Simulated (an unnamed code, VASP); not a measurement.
# Two plane-wave programs on C

Contents of INCAR:

```
SYSTEM = C
PREC = Accurate
ENCUT = 520
EDIFF = 1E-7
ISMEAR = 0
SIGMA = 0.05
LREAL = .False.
LASPH = .True.
NELM = 100
ALGO = Normal
ISIF = 2
LWAVE = .False.
LCHARG = .True.
GGA = CA
LELF = .True.
LVHAR = .True.
NBANDS = 26
```

File KPOINTS:

```
regular mesh
0
Gamma
  8 8 8
  0 0 0
```

The input POSCAR:

```
C
1.0
    1.3916690928      2.4448680937     -3.3373019203
    1.3916690928     -2.4448680937     -3.3373019203
   -2.8429274761      0.0000000000     -3.3141068708
C
8
Direct
    0.9472931150      0.3859401118      0.6666169904
    0.4166166134      0.9166166134      0.6666169904
    0.9166166134      0.9166166134      0.1666169904
    0.4166166134      0.4166166134      0.1666169904
    0.0833833866      0.5833833866      0.3333830096
    0.5833833866      0.0833833866      0.3333830096
    0.0833833866      0.0833833866      0.8333830096
    0.5833833866      0.5833833866      0.8333830096
```

Input for the unnamed code:

```yaml
crystal:
  lattice:
    - [1.3916690928, 2.4448680937, -3.3373019203]
    - [1.3916690928, -2.4448680937, -3.3373019203]
    - [-2.8429274761, 0.0, -3.3141068708]
  atoms:
    - { symbol: C, position: [0.947293115, 0.3859401118, 0.6666169904] }
    - { symbol: C, position: [0.4166166134, 0.9166166134, 0.6666169904] }
    - { symbol: C, position: [0.9166166134, 0.9166166134, 0.1666169904] }
    - { symbol: C, position: [0.4166166134, 0.4166166134, 0.1666169904] }
    - { symbol: C, position: [0.0833833866, 0.5833833866, 0.3333830096] }
    - { symbol: C, position: [0.5833833866, 0.0833833866, 0.3333830096] }
    - { symbol: C, position: [0.0833833866, 0.0833833866, 0.8333830096] }
    - { symbol: C, position: [0.5833833866, 0.5833833866, 0.8333830096] }
basis:
  ecutwfc: 420
kpoints:
  mp_grid: { grid: [8, 8, 8] }
hamiltonian:
  xc: lda
scf:
  occupations: { method: gaussian, width: 0.05 }
output:
  forces: true
  stress: true
  eigenvalues: true
```

Alike in both runs: task single point; functional LDA; k mesh 8 × 8 × 8; occupations gaussian, width 0.05 eV; no spin polarisation.

|  | VASP | unnamed code |
| --- | --- | --- |
| version | VASP 6.6.1 | unnamed code |
| potentials or method | VASP PAW LDA potentials, release 64 (C) | scalar-relativistic, plane waves, PAW |
| plane-wave cutoff (eV) | 520 | 420 |
| valence electrons in the cell | 32 | 32 |

VASP gave:

| Quantity | Value |
| --- | --- |
| gap on the k mesh at the Fermi level (eV) | 0.26 |
| least direct gap on the mesh (eV) | 0.28 |
| pressure (GPa) | 3.7 |
| traceless stress, the component that is largest in VASP (GPa) | -5.33 |
| rms of the force components (eV/Å) | 2.499 |

**Question.** What did the unnamed code give for the same quantities?

**Answer.** gap on the k mesh at the Fermi level (eV): 0.26; least direct gap on the mesh (eV): 0.29; pressure (GPa): 3.0; traceless stress, the component that is largest in VASP (GPa): -5.29; rms of the force components (eV/Å): 2.500.

LDA's correlation is that of Perdew and Zunger in VASP and of Perdew and Wang (1992) in the unnamed code. Atom by atom the forces differ by 0.006 eV/Å (rms over components).

Cost of the runs:

- unnamed code: 13 s of wall time on 1 thread of a virtual AMD Turin (Zen 5), started by `dft run input.yaml --threads 1 --pin off --max-ram 2560MiB --backend cpu --events-out ev --progress --plain --runs-dir out`.

Each time is that of a single run on a shared host, so it is rough. A run may also have computed things that aren't shown. The unnamed code was a development build. These times show the scale of the cost.
